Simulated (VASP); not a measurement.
# TaN (Amm2) in VASP: single point with r2SCAN

Aim: the single point of TaN with r2SCAN.

All numbers are computed with VASP 6.6.1; they aren't measurements. Logs are shortened: lines on timing, memory, paths and dates and some standing lists are left out, and cuts for length are marked.

## (1) The cell of the first run

The structure is orthorhombic, space group Amm2 (No. 38). Conventional cell: a = 2.883 Å, b = 2.938 Å, c = 5.356 Å, α = 90.00°, β = 90.00°, γ = 90.00°. Within 3.1 Å of Ta (site symmetry mm2) lie 6 N at 2.24 to 2.29 Å and 8 Ta at 2.88 to 3.05 Å. Within 3.1 Å of N (site symmetry mm2) lie 6 Ta at 2.24 to 2.29 Å and 8 N at 2.88 to 3.05 Å.

## (2) Single point, r2SCAN (strain +0.0525 x Voigt [0, 1, 0, 0, 0, 0])

The input, POSCAR:

```
TaN
1.0
    2.9379988584      0.0000000000      0.0000000000
   -1.4689994292      2.6779616842      0.0000000000
    0.0000000000      0.0000000000      2.8830000000
Ta N
1 1
Direct
    0.3333333333      0.6666666667      0.5000000000
    0.0000000000      0.0000000000      0.0000000000
```

The input, INCAR.step1:

```
SYSTEM = TaN
PREC = Accurate
ENCUT = 770
ISMEAR = 0
SIGMA = 0.15
LREAL = .FALSE.
LASPH = .TRUE.
NELM = 120
NBANDS = 16
GGA = PE
ALGO = Normal
EDIFF = 1E-5
LWAVE = .TRUE.
LCHARG = .FALSE.
GGA_COMPAT = .FALSE.
```

The input, INCAR.step2:

```
SYSTEM = TaN
PREC = Accurate
ENCUT = 770
EDIFF = 1E-6
ISMEAR = 0
SIGMA = 0.15
LREAL = .FALSE.
LASPH = .TRUE.
NELM = 120
ALGO = Normal
ISIF = 2
LWAVE = .FALSE.
LCHARG = .FALSE.
METAGGA = R2SCAN
LMIXTAU = .TRUE.
NBANDS = 16
ISTART = 1
GGA_COMPAT = .FALSE.
```

The input, KPOINTS:

```
Automatic mesh
0
G
  18 18 16
  0 0 0
```

Potentials or basis: VASP PAW PBE potentials, release 64 (Ta_sv_GW, N).

On the command line:

```
cat potpaw_PBE.64/Ta_sv_GW/POTCAR potpaw_PBE.64/N/POTCAR > POTCAR
cp INCAR.step1 INCAR
mpirun -np 1 vasp_std > vasp.out
cp INCAR.step2 INCAR
mpirun -np 1 vasp_std > vasp.out
```

OUTCAR:

```text
SYSTEM = TaN
   PREC = Accurate
   ENCUT = 770
   EDIFF = 1E-6
   ISMEAR = 0
   LREAL = .FALSE.
   LASPH = .TRUE.
   NELM = 120
   ISIF = 2
   METAGGA = R2SCAN
   ISTART = 1

 ion  position               nearest neighbor table
   1  0.333  0.667  0.500-   2 2.24   2 2.24   2 2.24   2 2.24   2 2.29   2 2.29
   2  0.000  0.000  0.000-   1 2.24   1 2.24   1 2.24   1 2.24   1 2.29   1 2.29

  LATTYP: Found a base centered orthorhombic cell.
 ALAT       =     2.9379988584
 B/A-ratio  =     1.8229834750
 C/A-ratio  =     0.9812801635

  Lattice vectors:

 A1 = (   1.4689994292,  -2.6779616842,   0.0000000000)
 A2 = (   1.4689994292,   2.6779616842,   0.0000000000)
 A3 = (   0.0000000000,   0.0000000000,   2.8830000000)

Analysis of symmetry for initial positions (statically):
=====================================================================
 Subroutine PRICEL returns:
 Original cell was already a primitive cell.

 Routine SETGRP: Setting up the symmetry group for a
 base centered orthorhombic supercell.

 Subroutine GETGRP returns: Found  4 space group operations
 (whereof  4 operations were pure point group operations)
 out of a pool of  8 trial point group operations.

The static configuration has the point symmetry C_2v.

Analysis of symmetry for dynamics (positions and initial velocities):
=====================================================================
 Subroutine PRICEL returns:
 Original cell was already a primitive cell.

 Routine SETGRP: Setting up the symmetry group for a
 base centered orthorhombic supercell.

 Subroutine GETGRP returns: Found  4 space group operations
 (whereof  4 operations were pure point group operations)
 out of a pool of  8 trial point group operations.

The dynamic configuration has the point symmetry C_2v.

 Subroutine INISYM returns: Found  4 space group operations
 (whereof  4 operations are pure point group operations),
 and found     1 'primitive' translations

----------------------------------------------------------------------------------------

                                     Primitive cell

  volume of cell :      22.6830

  direct lattice vectors                    reciprocal lattice vectors
     2.937998858  0.000000000  0.000000000     0.340367729  0.186709169  0.000000000
    -1.468999429  2.677961684  0.000000000     0.000000000  0.373418337  0.000000000
     0.000000000  0.000000000  2.883000000     0.000000000  0.000000000  0.346860909

  length of vectors
     2.937998858  3.054412890  2.883000000     0.388214509  0.373418337  0.346860909

  position of ions in fractional coordinates (direct lattice)
     0.333333333  0.666666667  0.500000000
     0.000000000  0.000000000  0.000000000

  ion indices of the primitive-cell ions
   primitive index   ion index
                 1           1
                 2           2

----------------------------------------------------------------------------------------

 KPOINTS: Automatic mesh

Automatic generation of k-mesh.
 Grid dimensions read from file:
 generate k-points for:   18   18   16

 Generating k-lattice:

  Cartesian coordinates                     Fractional coordinates (reciprocal lattice)
     0.018909318  0.010372732  0.000000000     0.055555556 -0.000000000  0.000000000
     0.000000000  0.020745463  0.000000000     0.000000000  0.055555556  0.000000000
     0.000000000  0.000000000  0.021678807     0.000000000  0.000000000  0.062500000

  Length of vectors
     0.021567473  0.020745463  0.021678807

  Shift w.r.t. Gamma in fractional coordinates (k-lattice)
     0.000000000  0.000000000  0.000000000

 Subroutine IBZKPT returns following result:
 ===========================================

 Found    819 irreducible k-points:

 Following reciprocal coordinates:
            Coordinates               Weight
  0.000000  0.000000  0.000000      1.000000
  0.055556  0.000000  0.000000      4.000000
  0.111111  0.000000  0.000000      4.000000
  0.166667  0.000000  0.000000      4.000000
  0.222222  0.000000  0.000000      4.000000
  0.277778  0.000000  0.000000      4.000000
[... 16 lines left out ...]
 -0.333333  0.055556  0.000000      4.000000
 -0.277778  0.055556  0.000000      4.000000
 [... further k-points ...]
   k-points           NKPTS =    819   k-points in BZ     NKDIM =    819   number of bands    NBANDS=     16
   number of dos      NEDOS =    301   number of ions     NIONS =      2
   total plane-waves  NPLWV =  21952
   dimension x,y,z NGX =    28 NGY =   28 NGZ =   28
   dimension x,y,z NGXF=    56 NGYF=   56 NGZF=   56
   ions per type =               1   1
   NGX,Y,Z   is equivalent  to a cutoff of  15.84, 15.24, 16.15 a.u.
   NGXF,Y,Z  is equivalent  to a cutoff of  31.69, 30.48, 32.29 a.u.
 SYSTEM =  TaN
   PREC   = accura    normal or accurate (medium, high low for compatibility)
   ISTART =      1    job   : 0-new  1-cont  2-samecut
   ICHARG =      0    charge: 1-file 2-atom 10-const
   ISPIN  =      1    spin polarized calculation?
   LNONCOLLINEAR =      F non collinear calculations
   LSORBIT =      F    spin-orbit coupling
   LASPH  =      T    aspherical Exc in radial PAW
   ENCUT  =  770.0 eV  56.59 Ry    7.52 a.u.   6.65  6.91  6.52*2*pi/ulx,y,z
   NELM   =    120;   NELMIN=  2; NELMDL=  0     # of ELM steps
   EDIFF  = 0.1E-05   stopping-criterion for ELM
   LREAL  =      F    real-space projection
   EDIFFG = 0.1E-04   stopping-criterion for IOM
   NSW    =      0    number of steps for IOM
   IBRION =     -1    ionic relax: 0-MD 1-quasi-New 2-CG
   NFREE  =      0    steps in history (QN), initial steepest desc. (CG)
   ISIF   =      2    stress and relaxation
   ISYM   =      2    0-nonsym 1-usesym 2-fastsym
   POTIM  = 0.5000    time-step for ionic-motion
   TEBEG  =    0.0;   TEEND  =   0.0 temperature during run
   PSTRESS=    0.0 pullay stress
   NELECT =      18.0000    total number of electrons
   NUPDOWN=      -1.0000    fix difference up-down
   EMIN   =  10.00;   EMAX   =-10.00  energy-range for DOS
   EFERMI =   0.00;   METHOD = LEGACY
   ISMEAR =     0;   SIGMA  =   0.15  broadening in eV -4-tet -1-fermi 0-gaus
   EFERMI_NEDOS =   21; number of points for ismear=-14 and -15
   IALGO  =     38    algorithm
   IMIX   =      4    mixing-type and parameters
     AMIX     =   0.40;   BMIX     =  1.00
     AMIX_MAG =   1.60;   BMIX_MAG =  1.00
  volume/ion in A,a.u.               =      11.34        76.54
  Fermi-wavevector in a.u.,A,eV,Ry     =   1.515650  2.864162 31.255215  2.297194
  Thomas-Fermi vector in A             =   2.625145
   LORBIT       =      0    0 simple, 1 ext, 2 COOP (PROOUT), +10 PAW based schemes
   METAGGA = R2SCAN    functional components
   LHFCALC =     F    Hartree Fock is set to
   AEXX    =    0.0000 exact exchange contribution
   IVDW    =     0    specifies the selected vdW correction
   LEPSILON=     F    determine dielectric tensor
   LRPA    =     F    only Hartree local field effects (RPA)
 non-spin polarized calculation
 Gauss-broadening in eV      SIGMA  =   0.15
  energy-cutoff  :      770.00
  volume of cell :       22.68
 maximum number of plane-waves:      1120
   NGX = 13   NGY = 13   NGZ = 13

 number of electron      17.9999999 magnetization

 Free energy of the ion-electron system (eV)
  ---------------------------------------------------
  ext. energy  EPLUGINS =         0.00000000
  ---------------------------------------------------
  free energy    TOTEN  =       -62.84015088 eV

  energy without entropy =      -62.83975084  energy(sigma->0) =      -62.83995086

 E-fermi :  11.6022     XC(G=0): -14.3142

 val. band max:       11.5465068934   @ k =   0.0556   0.0000   0.3125
 cond. band min:      11.6321165775   @ k =   0.3333   0.3333   0.0000
 fundamental gap:      0.0856096841
 Fermi energy:        11.6022060394

 k-point     1 :       0.0000    0.0000    0.0000
  band No.  band energies     occupation
      1     -59.0429      2.00000
      2     -24.5400      2.00000
      3     -24.4476      2.00000
      4     -24.3351      2.00000
      5      -6.7445      2.00000
      6       6.5700      2.00000
[... 8 lines left out ...]
     15      25.1850      0.00000
     16      27.5344      0.00000

 k-point     2 :       0.0556    0.0000    0.0000
  band No.  band energies     occupation
      1     -59.0410      2.00000
      2     -24.5365      2.00000
      3     -24.4575      2.00000
      4     -24.3602      2.00000
      5      -6.6856      2.00000
      6       6.5528      2.00000
[... 8 lines left out ...]
     15      25.1652      0.00000
     16      27.6816      0.00000

 k-point     3 :       0.1111    0.0000    0.0000
  band No.  band energies     occupation
      1     -59.0354      2.00000
      2     -24.5264      2.00000
      3     -24.4980      2.00000
      4     -24.4197      2.00000
      5      -6.5151      2.00000
      6       6.2737      2.00000
[... 8 lines left out ...]
     15      25.1184      0.00000
     16      28.0837      0.00000

 k-point     4 :       0.1667    0.0000    0.0000
  band No.  band energies     occupation
      1     -59.0269      2.00000
      2     -24.5998      2.00000
      3     -24.5109      2.00000
      4     -24.4689      2.00000
      5      -6.2516      2.00000
      6       5.6915      2.00000
[... 8 lines left out ...]
     15      25.0937      0.00000
     16      28.6570      0.00000
[... 324 lines left out ...]
 k-point    22 :      -0.3889    0.0556    0.0000
  band No.  band energies     occupation
      1     -58.9889      2.00000
      2     -25.1103      2.00000
      3     -24.5987      2.00000
      4     -24.4415      2.00000
      5      -5.0340      2.00000
      6       3.8022      2.00000
[... 8 lines left out ...]
     15      25.1478      0.00000
     16      27.6760      0.00000

 k-point    23 :      -0.3333    0.0556    0.0000
  band No.  band energies     occupation
      1     -58.9981      2.00000
      2     -24.9877      2.00000
      3     -24.5674      2.00000
      4     -24.4586      2.00000
      5      -5.3501      2.00000
      6       4.2009      2.00000
[... 8 lines left out ...]
     15      25.4134      0.00000
     16      28.5185      0.00000

 k-point    24 :      -0.2778    0.0556    0.0000
  band No.  band energies     occupation
      1     -59.0089      2.00000
      2     -24.8416      2.00000
      3     -24.5333      2.00000
      4     -24.4783      2.00000
      5      -5.7014      2.00000
      6       4.7191      2.00000
[... 8 lines left out ...]
     15      25.2494      0.00000
     16      29.3330      0.00000

 [... further k-points ...]

------------------------ aborting loop because EDIFF is reached ----------------------------------------

  FORCE on cell =-STRESS in cart. coord.  units (eV):
  Direction    XX          YY          ZZ          XY          YZ          ZX
  --------------------------------------------------------------------------------------
  -------------------------------------------------------------------------------------
  Total       -1.3189334     -4.4304304     -0.8883086      0.0000000      0.0000000      0.0000000
  in kB      -93.1607176   -312.9362529    -62.7442318      0.0000000      0.0000000      0.0000000
  external PRESSURE =    -156.2804008 kB  Pullay stress =       0.0000000 kB

 VOLUME and BASIS-vectors are now :
 -----------------------------------------------------------------------------
  energy-cutoff  :      770.00
  volume of cell :       22.68
      direct lattice vectors                 reciprocal lattice vectors
     2.937998858  0.000000000  0.000000000     0.340367729  0.186709169  0.000000000
    -1.468999429  2.677961684  0.000000000     0.000000000  0.373418337  0.000000000
     0.000000000  0.000000000  2.883000000     0.000000000  0.000000000  0.346860909

 POSITION                                       TOTAL-FORCE (eV/Angst)
 -----------------------------------------------------------------------------------
     -0.00000      1.78531      1.44150         0.000000      0.018036      0.000000
      0.00000      0.00000      0.00000         0.000000     -0.018036      0.000000
 -----------------------------------------------------------------------------------
    total drift:                                0.000000     -0.000044      0.000000

  FREE ENERGIE OF THE ION-ELECTRON SYSTEM (eV)
  ---------------------------------------------------
  free  energy   TOTEN  =       -62.8401508754 eV

  energy  without entropy=      -62.8397508439  energy(sigma->0) =      -62.83995086
```

It took 15 min on 1 thread of Intel Xeon 6975P-C (Granite Rapids), shared host; peak memory 0.67 GiB.

What came out:

```yaml
Free_energy: -62.8402 eV
Pressure: -15.6 GPa
Largest_force: 0.018 eV/Å
Band_gap_on_the_k_mesh: zero (bands 9 and 10 overlap by 0.16 eV)
```

Forces on the atoms (eV/Å):
```
Ta   0.000  0.018  0.000
N    0.000 -0.018  0.000
```

Stress tensor (GPa, compression positive):
```
 -9.32   0.00   0.00
  0.00 -31.29   0.00
  0.00   0.00  -6.27
```

Caveat: the cell differs from its parent crystal (strain +0.0525 x Voigt [0, 1, 0, 0, 0, 0]); the stress differs along the axes, from -31 to -6 GPa; the PAW data sets were made with another functional, which shifts forces and pressure a little; spin-orbit coupling is left out, which moves the levels of the heavy elements.

The gap in the log of VASP goes by the Fermi energy; the results here count the filled bands.